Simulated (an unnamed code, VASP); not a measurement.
# One calculation of HfO2, two programs

```
Hf O
1.0
    -2.55750   -2.55750    0.00000
     2.55750   -2.55750    0.00000
    -0.76725   -0.76725   10.23000
Hf O
4 8
Cartesian
  0.0000 0.0000 9.5906
  0.0000 -2.5575 1.9181
  0.0000 0.0000 4.4756
  0.0000 -2.5575 7.0331
  -1.2788 -1.2788 0.6394
  1.2788 -1.2788 3.1969
  -1.2788 -1.2788 5.7544
  1.2787 -1.2788 8.3119
  -1.2788 -1.2788 3.1969
  1.2788 -1.2788 5.7544
  -1.2788 -1.2788 8.3119
  1.2788 -1.2788 0.6394
```

Alike in both runs: task single point; functional PBE; k mesh 6 × 6 × 3; occupations gaussian, width 0.05 eV; no spin polarisation.

|  | VASP | unnamed code |
| --- | --- | --- |
| version | VASP 6.6.1 | unnamed code |
| potentials or method | VASP PAW PBE potentials, release 64 (Hf_pv, O) | scalar-relativistic, plane waves, PAW |
| plane-wave cutoff (eV) | 600 | 420 |
| valence electrons in the cell | 88 | 152 |

|  | VASP | unnamed code | unnamed code less VASP |
| --- | --- | --- | --- |
| gap on the k mesh at the Fermi level (eV) | 2.69 | 2.69 | +0.008 |
| least direct gap on the mesh (eV) | 2.88 | 2.88 | +0.004 |
| pressure (GPa) | 18.9 | 20.4 | +1.45 |
| traceless stress, the component that is largest in VASP (GPa) | 26.99 | 24.51 | -2.478 |
| rms of the force components (eV/Å) | 9.393 | 8.594 | -0.7991 |

Atom by atom the forces differ by 0.802 eV/Å (rms over components). The functional is the same, so the differences come from potentials, cutoffs and numerics. VASP's potentials hold 88 valence electrons a cell and the unnamed code's 152, so a difference there can come from the potentials and not from the codes.

Neither program's run includes spin-orbit coupling.

How long it took:

|  | VASP | unnamed code |
| --- | --- | --- |
| wall time | not given | 26 s |
| run on | 1 core | 2 threads |
| processor | Intel Xeon 6975P-C (Granite Rapids) | Intel Xeon Platinum 8488C (Sapphire Rapids) |
| launch command | `mpirun -np 1 vasp_std > vasp.out` | `dft run input.yaml --threads 2 --pin off --max-ram 5120MiB --backend cpu --events-out ev --progress --plain --runs-dir out` |

Each run was timed once on a shared host, so it is rough. A run may also have computed things that aren't shown. The unnamed code was a development build.
